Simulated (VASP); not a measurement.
A run of VASP 6.6.1 is set up as follows.

File INCAR:

```
SYSTEM = Mg16O15
  ALGO = Normal
  EDIFF = 1E-6
  ENCUT = 520
  GGA = PE
  GGA_COMPAT = .FALSE.
  ISIF = 2
  ISMEAR = -1
  LASPH = .TRUE.
  LCHARG = .TRUE.
  LELF = .TRUE.
  LREAL = Auto
  LVHAR = .TRUE.
  LWAVE = .FALSE.
  NBANDS = 82
  NELM = 120
  PREC = Accurate
  SIGMA = 0.01
```

Contents of KPOINTS:

```
k-points
0
G
  1 1 1
  0 0 0
```

The input POSCAR:

```
Mg16O15
1.0
   -4.2543812300      4.2543812300      4.2543812300
    4.2543812300     -4.2543812300      4.2543812300
    4.2543812300      4.2543812300     -4.2543812300
Mg O
16 15
Direct
    0.0099573822      0.0114979118      0.0113219755
   -0.0035867731      0.2485281508      0.7481130223
    0.0116649161      0.4989098027      0.4987382149
   -0.0035828947      0.7483025916      0.2483166042
    0.2477764551     -0.0034111894      0.7519974885
    0.2527254710      0.2338680871      0.5175461203
    0.2527782401      0.5178176052      0.2336404394
    0.2477609417      0.7521963423     -0.0036347236
    0.5007839883      0.0005721161      0.5005141488
    0.4950855098      0.2486147674      0.2484251981
    0.5007855161      0.5007001923      0.0003568086
    0.4930654745      0.7444390450      0.7442464201
    0.7398100522     -0.0079159573      0.2478046614
    0.7398879719      0.2479998719     -0.0080419450
    0.7578653218      0.5045249553      0.7532222259
    0.7578468702      0.7533812385      0.5043373840
   -0.0066392734     -0.0035042699      0.4975685971
    0.1199484655      0.3135244417      0.3133748312
   -0.0066419765      0.4977938942     -0.0037355609
    0.0017091792      0.7510718545      0.7509053203
    0.2513371375     -0.0074000185      0.2489778049
    0.2513722777      0.2491529185     -0.0076175590
    0.2515900532      0.5031862178      0.7617650664
    0.2516281316      0.7620044666      0.5030335516
    0.5027627719      0.0015201976      0.0013694118
    0.5035813398      0.2519868207      0.7524219920
    0.5036035522      0.7526248418      0.2518066534
    0.7510892483      0.0015989399      0.7555191522
    0.7509358770      0.2497210388      0.4955949846
    0.7509351718      0.4957813806      0.2495536819
    0.7511014710      0.7557197689      0.0014462738
```

Potentials or basis: VASP PAW PBE potentials, release 64 (Mg, O).

Command:

```console
$ cat potpaw_PBE.64/Mg/POTCAR potpaw_PBE.64/O/POTCAR > POTCAR
$ mpirun -np 1 vasp_gam > vasp.out
```

**Question.** Estimate the pressure.

**Answer.** 3.6 GPa.

**Question.** Predict the band gap on the k mesh.

**Answer.** 3.16 eV.

Stress tensor (GPa, compression positive):
```
 2.37 -0.03 -0.03
-0.03  4.27 -1.26
-0.03 -1.26  4.27
```

Caveat: the k points lie up to 1.04 Å⁻¹ apart.

Time and hardware: the PBE single point behind this (31 atoms in its input) took 80 s of wall time on one MPI rank of Intel Xeon 6975P-C. The host was shared with other jobs.
